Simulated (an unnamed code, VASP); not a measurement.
# Two plane-wave programs on AlCo

The input INCAR:

```
SYSTEM = AlCo
  PREC = Accurate
  ENCUT = 520
  EDIFF = 1E-7
  ISMEAR = 0
  SIGMA = 0.15
  LREAL = .False.
  LASPH = .True.
  NELM = 60
  ALGO = Fast
  ISIF = 2
  LWAVE = .False.
  LCHARG = .True.
  GGA = PE
  LELF = .True.
  LVHAR = .True.
  NBANDS = 13
```

Contents of KPOINTS:

```
regular mesh
0
Gamma
  22 22 22
  0 0 0
```

File POSCAR:

```
AlCo
1.0
    2.9944975299      0.0000000000      0.0000000000
    0.0000000000      2.8519024094      0.0000000000
    0.0000000000      0.0000000000      2.8519024094
Al Co
1 1
Direct
    0.0000000000      0.0000000000      0.0000000000
    0.5000000000      0.5000000000      0.5000000000
```

Input for the unnamed code:

```yaml
crystal:
  lattice:
    - [2.9944975299, 0.0, 0.0]
    - [0.0, 2.8519024094, 0.0]
    - [0.0, 0.0, 2.8519024094]
  atoms:
    - { symbol: Al, position: [0.0, 0.0, 0.0] }
    - { symbol: Co, position: [0.5, 0.5, 0.5] }
basis:
  ecutwfc: 420
kpoints:
  mp_grid: { grid: [22, 22, 22] }
hamiltonian:
  xc: pbe
scf:
  occupations: { method: gaussian, width: 0.15 }
output:
  forces: true
  stress: true
  eigenvalues: true
```

Change from the starting cell: strain +0.0500 x Voigt [1, 0, 0, 0, 0, 0], atoms carried along.

Alike in both runs: task single point; functional PBE; k mesh 22 × 22 × 22; occupations gaussian, width 0.15 eV; no spin polarisation.

```csv
,VASP,unnamed code
version,VASP 6.6.1,unnamed code
potentials or method,"VASP PAW PBE potentials, release 64 (Al, Co)","scalar-relativistic, plane waves, PAW"
plane-wave cutoff (eV),520,420
valence electrons in the cell,12,20
```

VASP gave:

```
gap on the k mesh at the Fermi level (eV)                     : none
pressure (GPa)                                                : -7.7
traceless stress, the component that is largest in VASP (GPa) : -3.31
```

**Question.** Which values does the unnamed code return?

**Answer.** gap on the k mesh at the Fermi level (eV): none; pressure (GPa): -7.6; traceless stress, the component that is largest in VASP (GPa): -3.32.

A gap of «none» marks a metal or a gap that the smearing closes. With one functional, cell and mesh, what is left measures potentials, basis and numerics. VASP's potentials hold 12 valence electrons a cell and the unnamed code's 20, so a difference there can come from the potentials and not from the codes.

Time and hardware:

- unnamed code: 16 s of wall time on 1 thread of an Arm Neoverse V1, started by `dft run input.yaml --threads 1 --pin off --max-ram 2560MiB --backend cpu --events-out ev --progress --plain --runs-dir out`.

Each time is that of a single run on a shared host, so it is rough. A run may also have computed things that aren't shown. The unnamed code was a development build.
